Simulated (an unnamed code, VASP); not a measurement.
**Ta2PtS4 in VASP and in the unnamed code**

```
Ta Pt S
1.0
     5.37979    0.00000    0.00000
     0.00000    5.37979    0.00000
     0.00000    0.00000    4.75393
Ta Pt S
2 1 4
Direct
  0.50000 0.00000 0.33552
  0.00000 0.50000 0.33552
  0.50000 0.50000 0.96903
  0.78505 0.50000 0.64010
  0.21495 0.50000 0.64010
  0.50000 0.78505 0.64010
  0.50000 0.21495 0.64010
```

Alike in both runs: task single point; functional PBE; k mesh 4 × 4 × 4; occupations gaussian, width 0.1 eV; no spin polarisation.

|  | VASP | unnamed code |
| --- | --- | --- |
| version | VASP 6.6.1 | unnamed code |
| potentials or method | VASP PAW PBE potentials, release 64 (Ta_pv, Pt, S) | scalar-relativistic, plane waves, PAW |
| plane-wave cutoff (eV) | 520 | 420 |
| valence electrons in the cell | 56 | 68 |

```csv
,VASP,unnamed code,unnamed code less VASP
gap on the k mesh at the Fermi level (eV),none,none,-
rms of the force components (eV/Å),9.485,9.278,-0.2070
```

Atom by atom the forces differ by 0.217 eV/Å (rms over components). A gap of «none» marks a metal or a gap that the smearing closes. VASP's potentials hold 56 valence electrons a cell and the unnamed code's 68, so a difference there can come from the potentials and not from the codes.

Spin-orbit coupling is off throughout.

Cost of the runs:

- unnamed code: 6.7 s of wall time on 1 thread of an AMD EPYC 7B13 (Zen 3), started by `dft run input.yaml --threads 1 --pin off --max-ram 2560MiB --backend cpu --events-out ev --progress --plain --runs-dir out`.

Each time is that of a single run on a shared host, so it is rough. A run may also have computed things that aren't shown. The unnamed code was a development build.
